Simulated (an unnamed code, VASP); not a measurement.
# Two plane-wave programs on ScCdC4N4

The input INCAR:

```
SYSTEM = ScCdC4N4
ALGO = Normal ; EDIFF = 1E-7
ENCUT = 520 ; GGA = PE
ISIF = 2 ; ISMEAR = 0
ISPIN = 2 ; LASPH = .True.
LCHARG = .False. ; LMAXMIX = 4
LORBIT = 11 ; LREAL = .False.
LWAVE = .False. ; MAGMOM = 0 0 1 1 1 1 1 1 1 1
NBANDS = 44 ; NELM = 150
PREC = Accurate ; SIGMA = 0.1
```

File KPOINTS:

```
k-points
0
Gamma
  4 4 4
  0 0 0
```

Contents of POSCAR:

```
ScCdC4N4
1.0
    6.1077885000      0.0000000000      0.0000000000
    0.0000000000      6.1077885000      0.0000000000
    0.0000000000      0.0000000000      6.1077885000
Sc Cd C N
1 1 4 4
Direct
    0.0000000000      0.0000000000      0.0000000000
    0.5000000000      0.5000000000      0.5000000000
    0.1911333800      0.1911333800      0.1911333800
    0.1911333800      0.8088666200      0.8088666200
    0.8088666200      0.1911333800      0.8088666200
    0.8088666200      0.8088666200      0.1911333800
    0.3017298400      0.3017298400      0.3017298400
    0.3017298400      0.6982701600      0.6982701600
    0.6982701600      0.3017298400      0.6982701600
    0.6982701600      0.6982701600      0.3017298400
```

Input for the unnamed code:

```yaml
crystal:
  lattice:
    - [6.1077885, 0.0, 0.0]
    - [0.0, 6.1077885, 0.0]
    - [0.0, 0.0, 6.1077885]
  atoms:
    - { symbol: Sc, position: [0.0, 0.0, 0.0] }
    - { symbol: Cd, position: [0.5, 0.5, 0.5] }
    - { symbol: C, position: [0.19113338, 0.19113338, 0.19113338], spin: 1.0 }
    - { symbol: C, position: [0.19113338, 0.80886662, 0.80886662], spin: 1.0 }
    - { symbol: C, position: [0.80886662, 0.19113338, 0.80886662], spin: 1.0 }
    - { symbol: C, position: [0.80886662, 0.80886662, 0.19113338], spin: 1.0 }
    - { symbol: "N", position: [0.30172984, 0.30172984, 0.30172984], spin: 1.0 }
    - { symbol: "N", position: [0.30172984, 0.69827016, 0.69827016], spin: 1.0 }
    - { symbol: "N", position: [0.69827016, 0.30172984, 0.69827016], spin: 1.0 }
    - { symbol: "N", position: [0.69827016, 0.69827016, 0.30172984], spin: 1.0 }
basis:
  ecutwfc: 420
kpoints:
  mp_grid: { grid: [4, 4, 4] }
hamiltonian:
  xc: pbe
scf:
  occupations: { method: gaussian, width: 0.1 }
  lower_state_search: "off"
output:
  forces: true
  stress: true
  eigenvalues: true
  populations: true
magnetization:
  spin_polarized: true
```

Alike in both runs: task single point; functional PBE; k mesh 4 × 4 × 4; occupations gaussian, width 0.1 eV; collinear spin.

|  | VASP | unnamed code |
| --- | --- | --- |
| version | VASP 6.6.1 | unnamed code |
| potentials or method | VASP PAW PBE potentials, release 64 (Sc_sv, Cd, C, N) | scalar-relativistic, plane waves, PAW |
| plane-wave cutoff (eV) | 520 | 420 |
| valence electrons in the cell | 59 | 67 |

VASP gave:

| Property | Result |
| --- | --- |
| gap on the k mesh at the Fermi level (eV) | none |
| pressure (GPa) | 9.4 |
| rms of the force components (eV/Å) | 0.924 |
| net moment per atom (μB) | 0.10 |
| size of the moment on the site where the two differ most (μB) | 0.42 |

Q: What did the unnamed code give for the same quantities?

A: gap on the k mesh at the Fermi level (eV): none; pressure (GPa): 8.9; rms of the force components (eV/Å): 1.061; net moment per atom (μB): 0.10; size of the moment on the site where the two differ most (μB): 0.24.

Site moments also hang on the region over which each program counts them. Atom by atom the forces differ by 0.159 eV/Å (rms over components). A gap of «none» marks a metal or a gap that the smearing closes. VASP's potentials hold 59 valence electrons a cell and the unnamed code's 67, so a difference there can come from the potentials and not from the codes.

Noted on VASP's run: the standard files for N, O and F lose accuracy on very short bonds.

How long it took:

|  | unnamed code | VASP |
| --- | --- | --- |
| wall time | 17 s | not given |
| run on | 1 thread | 1 core |
| processor | Intel Xeon 6975P-C (Granite Rapids) | Intel Xeon Platinum 8375C (Ice Lake) |
| launch command | `dft run input.yaml --threads 1 --pin off --max-ram 2560MiB --backend cpu --events-out ev --progress --plain --runs-dir out` | `mpirun -np 1 vasp_std > vasp.out` |

Each time is that of a single run on a shared host, so it is rough. A run may also have computed things that aren't shown. The unnamed code was a development build. These times show the scale of the cost.
